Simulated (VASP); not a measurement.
# KLi2VF6: single point with PBEsol

The system is KLi2VF6.

```
F K V Li
1.0
     0.00000    4.03178    4.03178
     4.03178    0.00000    4.03178
     4.03178    4.03178    0.00000
F K V Li
6 1 1 2
Direct
  0.78500 0.21500 0.21500
  0.21500 0.78500 0.21500
  0.21500 0.78500 0.78500
  0.78500 0.21500 0.78500
  0.21500 0.21500 0.78500
  0.78500 0.78500 0.21500
  0.50000 0.50000 0.50000
  0.00000 0.00000 0.00000
  0.25000 0.25000 0.25000
  0.75000 0.75000 0.75000
```

```json
{
 "Program": "VASP 6.6.1",
 "Task": "single point",
 "Functional": "PBEsol",
 "Potentials or basis": "VASP PAW PBE potentials, release 64 (F, K_sv, V_sv, Li_sv)",
 "Cutoff": "750 eV",
 "k mesh": "4 × 4 × 4",
 "Occupations": "fermi-dirac, width 0.1 eV",
 "Spin": "no spin polarisation"
}
```

- Pressure: 24.8 GPa
- Largest force: 3.997 eV/Å
- Band gap on the k mesh: zero (bands 35 and 36 overlap by 0.21 eV)

Forces in eV/Å, atoms in the order of the input:
```
F    3.997  0.000  0.000
F    0.000  3.997  0.000
F   -3.997  0.000  0.000
F    0.000 -3.997  0.000
F    0.000  0.000  3.997
F    0.000  0.000 -3.997
K    0.000  0.000  0.000
V    0.000  0.000  0.000
Li   0.000  0.000  0.000
Li   0.000  0.000  0.000
```

Levels at points of the mesh, in eV from the Fermi level:
| k point | band 33 | band 34 | band 35 | band 36 | band 37 | band 38 |
| --- | --- | --- | --- | --- | --- | --- |
| (0.00, 0.00, 0.00) | -6.50 | -6.50 | -0.65 | -0.09 | -0.09 | -0.09 |
| (0.50, 0.00, 0.00) | -6.66 | -6.62 | -0.07 | 0.19 | 0.19 | 1.31 |
| (0.50, 0.50, 0.00) | -6.80 | -6.50 | -0.09 | 0.31 | 0.31 | 1.49 |

It took 3.6 min on 1 thread of Intel(R) Xeon(R) Processor (Emerald Rapids), on a shared host, peak memory 0.44 GiB.

Caveat: the cell stands under pressure; the PAW data sets were made with another functional, which shifts forces and pressure a little; the run has no spin polarisation; semilocal functionals often make such compounds metallic where correlation or magnetic order opens a gap, which also shifts bond lengths. With open d or f shells a metallic result of PBEsol can be an artefact of self-interaction; +U or a hybrid may open a gap.
